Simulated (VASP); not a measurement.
# GaAs (R3m) in VASP: relaxation of the atoms with HSE06

Aim: the relaxation of the atoms of GaAs with HSE06.

Everything below comes from runs of VASP 6.6.1. Logs are shortened: lines on timing, memory, paths and dates and some standing lists are left out, and cuts for length are marked.

## (1) The cell of the first run

The structure is trigonal, space group R3m (No. 160). The conventional cell has a = 3.997 Å, b = 3.997 Å, c = 9.791 Å, α = 90.00°, β = 90.00°, γ = 120.00°. Within 3.2 Å of Ga (site symmetry 3m) lie 4 As at 2.43 to 2.50 Å. As (site symmetry 3m) has 4 Ga at 2.43 to 2.50 Å within 3.2 Å.

## (2) Relaxation of the atoms, HSE06

POSCAR reads:

```
GaAs
1.0
    0.0000000000      2.8265000000      2.8265000000
    2.8265000000      0.0000000000      2.8265000000
    2.8265000000      2.8265000000      0.0000000000
Ga As
1 1
Direct
    0.0000000000      0.0000000000      0.0000000000
    0.2553069200      0.2553069200      0.2553069200
```

INCAR.step1 reads:

```
PREC     = Accurate       # precision mode
ENCUT    = 450            # plane-wave cutoff, eV
EDIFF    = 1E-5           # SCF threshold, eV
ISMEAR   = -1             # smearing method
SIGMA    = 0.1            # smearing width, eV
LREAL    = False          # projectors in reciprocal space
LASPH    = True           # aspherical terms in the spheres
NELM     = 120            # most SCF steps
ALGO     = Normal         # electronic algorithm
LWAVE    = True           # write WAVECAR
LCHARG   = False          # write CHGCAR
GGA      = PE             # functional
NBANDS   = 16             # bands
GGA_COMPAT= False        
IBRION   = 2              # ionic algorithm
EDIFFG   = -0.01          # ionic threshold
NELMIN   = 4            
NSW      = 100            # ionic steps
```

INCAR.step2 reads:

```
PREC     = Accurate       # precision mode
ENCUT    = 450            # plane-wave cutoff, eV
EDIFF    = 1E-7           # SCF threshold, eV
ISMEAR   = -1             # smearing method
SIGMA    = 0.1            # smearing width, eV
LREAL    = False          # projectors in reciprocal space
LASPH    = True           # aspherical terms in the spheres
NELM     = 120            # most SCF steps
ALGO     = Normal         # electronic algorithm
ISIF     = 2              # what is computed and relaxed
LWAVE    = False          # write WAVECAR
LCHARG   = False          # write CHGCAR
GGA      = PE             # functional
LHFCALC  = True           # exact exchange
HFSCREEN = 0.2079         # screening, 1/A
PRECFOCK = Normal       
IBRION   = 2              # ionic algorithm
NSW      = 80             # ionic steps
EDIFFG   = -0.01          # ionic threshold
ISTART   = 1            
GGA_COMPAT= False        
NELMIN   = 4
```

KPOINTS reads:

```
Automatic mesh
0
Gamma
  2 2 2
```

Potentials or basis: VASP PAW PBE potentials, release 64 (Ga_d, As).

Started as:

```console
> cat potpaw_PBE.64/Ga_d/POTCAR potpaw_PBE.64/As/POTCAR > POTCAR
> cp INCAR.step1 INCAR
> mpirun -np 1 vasp_std > vasp.out
> cp INCAR.step2 INCAR
> mpirun -np 1 vasp_std > vasp.out
```

OUTCAR:

```text
PREC = Accurate
   ENCUT = 450
   EDIFF = 1E-7
   ISMEAR = -1
   LREAL = False
   LASPH = True
   NELM = 120
   ISIF = 2
   GGA = PE
   LHFCALC = True
   HFSCREEN = 0.2079
   PRECFOCK = Normal
   IBRION = 2
   NSW = 80
   EDIFFG = -0.01
   ISTART = 1
   NELMIN = 4

 ion  position               nearest neighbor table
   1  0.000  0.000  0.000-   2 2.43   2 2.43   2 2.43   2 2.50
   2  0.255  0.255  0.255-   1 2.43   1 2.43   1 2.43   1 2.50

  LATTYP: Found a face centered cubic cell.
 ALAT       =     5.6530000000

  Lattice vectors:

 A1 = (   0.0000000000,   2.8265000000,   2.8265000000)
 A2 = (   2.8265000000,   0.0000000000,   2.8265000000)
 A3 = (   2.8265000000,   2.8265000000,   0.0000000000)

Analysis of symmetry for initial positions (statically):
=====================================================================
 Subroutine PRICEL returns:
 Original cell was already a primitive cell.

 Routine SETGRP: Setting up the symmetry group for a
 face centered cubic supercell.

 Subroutine GETGRP returns: Found  6 space group operations
 (whereof  6 operations were pure point group operations)
 out of a pool of 48 trial point group operations.

The static configuration has the point symmetry C_3v.

Analysis of symmetry for dynamics (positions and initial velocities):
=====================================================================
 Subroutine PRICEL returns:
 Original cell was already a primitive cell.

 Routine SETGRP: Setting up the symmetry group for a
 face centered cubic supercell.

 Subroutine GETGRP returns: Found  6 space group operations
 (whereof  6 operations were pure point group operations)
 out of a pool of 48 trial point group operations.

The dynamic configuration has the point symmetry C_3v.

 Subroutine INISYM returns: Found  6 space group operations
 (whereof  6 operations are pure point group operations),
 and found     1 'primitive' translations

----------------------------------------------------------------------------------------

                                     Primitive cell

  volume of cell :      45.1624

  direct lattice vectors                    reciprocal lattice vectors
     0.000000000  2.826500000  2.826500000    -0.176897223  0.176897223  0.176897223
     2.826500000  0.000000000  2.826500000     0.176897223 -0.176897223  0.176897223
[... 65 lines left out ...]
   LREAL  =      F    real-space projection
   EDIFFG = -.1E-01   stopping-criterion for IOM
   NSW    =     80    number of steps for IOM
   IBRION =      2    ionic relax: 0-MD 1-quasi-New 2-CG
   NFREE  =      1    steps in history (QN), initial steepest desc. (CG)
   ISIF   =      2    stress and relaxation
   ISYM   =      3    0-nonsym 1-usesym 2-fastsym
   POTIM  = 0.5000    time-step for ionic-motion
   TEBEG  =    0.0;   TEEND  =   0.0 temperature during run
   PSTRESS=    0.0 pullay stress
   NELECT =      18.0000    total number of electrons
   NUPDOWN=      -1.0000    fix difference up-down
   EMIN   =  10.00;   EMAX   =-10.00  energy-range for DOS
   EFERMI =   0.00;   METHOD = LEGACY
   ISMEAR =    -1;   SIGMA  =   0.10  broadening in eV -4-tet -1-fermi 0-gaus
   EFERMI_NEDOS =   21; number of points for ismear=-14 and -15
   IALGO  =     38    algorithm
   IMIX   =      1    mixing-type and parameters
     AMIX     =   0.40;   BMIX     =  1.00
     AMIX_MAG =   1.60;   BMIX_MAG =  1.00
  volume/ion in A,a.u.               =      22.58       152.39
  Fermi-wavevector in a.u.,A,eV,Ry     =   1.204777  2.276698 19.748689  1.451488
  Thomas-Fermi vector in A             =   2.340492
   LORBIT       =      0    0 simple, 1 ext, 2 COOP (PROOUT), +10 PAW based schemes
   GGA     = PE    functional components
   LHFCALC =     T    Hartree Fock is set to
   PRECFOCK=normal    Normal, Fast or Accurate (Low or Medium for compatibility)
   ENCUT4O =  -1.0   cutoff for four orbital integrals eV
   NKREDX  =     1    reduce k-point grid by
   NKREDY  =     1    reduce k-point grid by
   NKREDZ  =     1    reduce k-point grid by
   AEXX    =    0.2500 exact exchange contribution
   HFSCREEN=    0.2079 screening length (either q_TF or 0.3 A-1)
   HFSCREENC=   0.2079 screening length for correlation (either q_TF or 0.3 A-1)
   ENCUTFOCK=  -1.0 apply spherical cutoff to Coloumb kernel
   IVDW    =     0    specifies the selected vdW correction
   LEPSILON=     F    determine dielectric tensor
   LRPA    =     F    only Hartree local field effects (RPA)
 conjugate gradient relaxation of ions
 non-spin polarized calculation
  energy-cutoff  :      450.00
  volume of cell :       45.16
 maximum number of plane-waves:       982
 NGX is ok and might be reduce to    28
  NGX = 24; NGY = 24; NGZ = 24

--------------------------------------- Ionic step        1  -------------------------------------------

 number of electron      17.9999986 magnetization

 Free energy of the ion-electron system (eV)
  ---------------------------------------------------
  ext. energy  EPLUGINS =         0.00000000
  ---------------------------------------------------
  free energy    TOTEN  =        -7.67172380 eV

  energy without entropy =       -7.67155304  energy(sigma->0) =       -7.67163842

------------------------ aborting loop because EDIFF is reached ----------------------------------------

  FORCE on cell =-STRESS in cart. coord.  units (eV):
  Direction    XX          YY          ZZ          XY          YZ          ZX
  --------------------------------------------------------------------------------------
  -------------------------------------------------------------------------------------
  Total        1.8411980      1.8411980      1.8411980     -0.1933742     -0.1933742     -0.1933742
  in kB       65.3181847     65.3181847     65.3181847     -6.8601272     -6.8601272     -6.8601272
  external PRESSURE =      65.3181847 kB  Pullay stress =       0.0000000 kB
[... 59 lines left out ...]
--------------------------------------- Ionic step        3  -------------------------------------------

 number of electron      17.9999996 magnetization

 Free energy of the ion-electron system (eV)
  ---------------------------------------------------
  ext. energy  EPLUGINS =         0.00000000
  ---------------------------------------------------
  free energy    TOTEN  =        -7.68536895 eV

  energy without entropy =       -7.68525944  energy(sigma->0) =       -7.68531419

 E-fermi :   4.5627     XC(G=0):  -7.7935

 val. band max:        3.6046463103   @ k =   0.0000   0.0000   0.0000
 cond. band min:       5.4456563113   @ k =   0.0000   0.0000   0.0000
 fundamental gap:      1.8410100010
 Fermi energy:         4.5627019364

 k-point     1 :       0.0000    0.0000    0.0000
  band No.  band energies     occupation
      1     -13.8955      2.00000
      2     -13.8953      2.00000
      3     -13.8953      2.00000
      4     -13.8149      2.00000
      5     -13.8149      2.00000
      6     -10.0971      2.00000
      7       3.6045      1.99986
      8       3.6046      1.99986
      9       3.6046      1.99986
     10       5.4457      0.00029
     11       8.2585      0.00000
     12       8.2585      0.00000
     13       8.2586      0.00000
[... 75 lines left out ...]
  FREE ENERGIE OF THE ION-ELECTRON SYSTEM (eV)
  ---------------------------------------------------
  free  energy   TOTEN  =        -7.6853689472 eV

  energy  without entropy=       -7.6852594368  energy(sigma->0) =       -7.68531419

 reached required accuracy - stopping structural energy minimisation
```

OSZICAR.step1:

```text
N       E                     dE             d eps       ncg     rms          rms(c)
DAV:   1     0.827099702193E+02    0.82710E+02   -0.83468E+03   128   0.148E+03
DAV:   2     0.547676572834E+00   -0.82162E+02   -0.76608E+02   144   0.295E+02
DAV:   3    -0.609943699084E+01   -0.66471E+01   -0.66173E+01   160   0.639E+01
DAV:   4    -0.619242192813E+01   -0.92985E-01   -0.92977E-01   160   0.850E+00
[... 15 lines left out ...]
       N       E                     dE             d eps       ncg     rms          rms(c)
DAV:   1    -0.582210640011E+01   -0.66641E-03   -0.32620E-01   168   0.383E+00    0.647E-02
DAV:   2    -0.582266073101E+01   -0.55433E-03   -0.58300E-03   152   0.615E-01    0.327E-02
DAV:   3    -0.582266575416E+01   -0.50232E-05   -0.15495E-04   184   0.114E-01    0.123E-02
DAV:   4    -0.582266737039E+01   -0.16162E-05   -0.89428E-06   104   0.329E-02
   3 F= -.58226674E+01 E0= -.58085365E+01  d E =-.980047E-02
```

Wall time 2.2 min (1 thread of Intel Xeon 8481C, shared host); peak memory 0.27 GiB.

Results:

* Free energy: -7.6854 eV
* Energy gained by relaxing: 6.8 meV/atom
* Ionic steps: 3
* Pressure after relaxing: 6.4 GPa
* Band gap on the k mesh: 1.84 eV

The path:
```
step  energy change (eV)  largest force (eV/Å)  pressure (GPa)
   1              0.0000                0.5069            6.53
   2             -0.0136                0.0331            6.43
   3             -0.0136                0.0001            6.44
```

Final structure:
```
Ga As
1.0
     0.00000    2.82650    2.82650
     2.82650    0.00000    2.82650
     2.82650    2.82650    0.00000
Ga As
1 1
Direct
  0.00265 0.00265 0.00265
  0.25265 0.25265 0.25265
```

Caveat: the k points lie up to 0.96 Å⁻¹ apart, too coarse for converged energies, forces and pressures; the PAW data sets were made with another functional, which shifts forces and pressure a little.
